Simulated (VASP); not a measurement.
Set up this calculation in VASP 6.6.1, as the native input.

- Task: relaxation of cell and atoms
- Functional: PBE
- Potentials or basis: VASP PAW PBE potentials, release 64 (Ca_sv, Se)
- Cutoff: 600 eV
- k mesh: 4 × 4 × 4
- Occupations: gaussian, width 0.1 eV
- Spin: no spin polarisation
- Dipole correction: no
- Further INCAR settings: ALGO = Normal; EDIFF = 1e-06; IBRION = 2; EDIFFG = -0.04; NSW = 90; ISIF = 3

The structure of Ca2Se lies in POSCAR:

```
Ca2Se
1.0
   -3.4049905800      3.4049905800      2.7727767500
    3.4049905800     -3.4049905800      2.7727767500
    3.4049905800      3.4049905800     -2.7727767500
Ca Se
4 2
Direct
    0.1611200000      0.6611200000      0.8222400000
    0.6611200000      0.8388800000      0.5000000000
    0.8388800000      0.3388800000      0.1777600000
    0.3388800000      0.1611200000      0.5000000000
    0.7500000000      0.7500000000      0.0000000000
    0.2500000000      0.2500000000      0.0000000000
```

The cell was built from a structure type or drawn by symmetry, and may not be a known phase.

One way to write it, as run:

INCAR

```
SYSTEM = Ca2Se
PREC     = Accurate       ! precision mode
ENCUT    = 600            ! plane-wave cutoff, eV
EDIFF    = 1E-6           ! SCF threshold, eV
ISMEAR   = 0              ! smearing method
SIGMA    = 0.1            ! smearing width, eV
LREAL    = .False.        ! projectors in reciprocal space
LASPH    = .True.         ! aspherical terms in the spheres
NELM     = 100            ! most SCF steps
ALGO     = Normal         ! electronic algorithm
ISIF     = 3              ! what is computed and relaxed
LWAVE    = .False.        ! write WAVECAR
LCHARG   = .False.        ! write CHGCAR
GGA      = PE             ! functional
IBRION   = 2              ! ionic algorithm
NSW      = 90             ! ionic steps
EDIFFG   = -0.04          ! ionic threshold
```

KPOINTS

```
regular mesh
0
Gamma
  4 4 4
  0 0 0
```

Potentials or basis: VASP PAW PBE potentials, release 64 (Ca_sv, Se).

Run with:

```console
$ cat potpaw_PBE.64/Ca_sv/POTCAR potpaw_PBE.64/Se/POTCAR > POTCAR
$ mpirun -np 1 vasp_std > vasp.out
```

It gave:

```
Relaxed volume                        : 30.10 Å³/atom
Relaxed cell                          : a = 6.170 Å, b = 6.170 Å, c = 6.170 Å, α = 110.73°, β = 110.73°, γ = 106.99°
Space group after relaxing (to 0.1 Å) : I4/mcm (No. 140)
Energy gained by relaxing             : 651.4 meV/atom
Ionic steps                           : 13
Pressure after relaxing               : 0.0 GPa
Largest force after relaxing          : 0.004 eV/Å
Band gap on the k mesh                : zero (bands 26 and 27 overlap by 0.09 eV)
```

Caveat: the k points lie up to 0.31 Å⁻¹ apart in the final cell; the volume moved by over 15 % at a fixed basis, so the end points are rough; semilocal functionals underestimate gaps, so a narrow gap can read as zero.

Run time: 16 min on 1 thread of Intel(R) Xeon(R) Platinum 8259CL CPU @ 2.50GHz (Skylake/Cascade Lake), with other jobs on the host, peak memory 0.37 GiB.
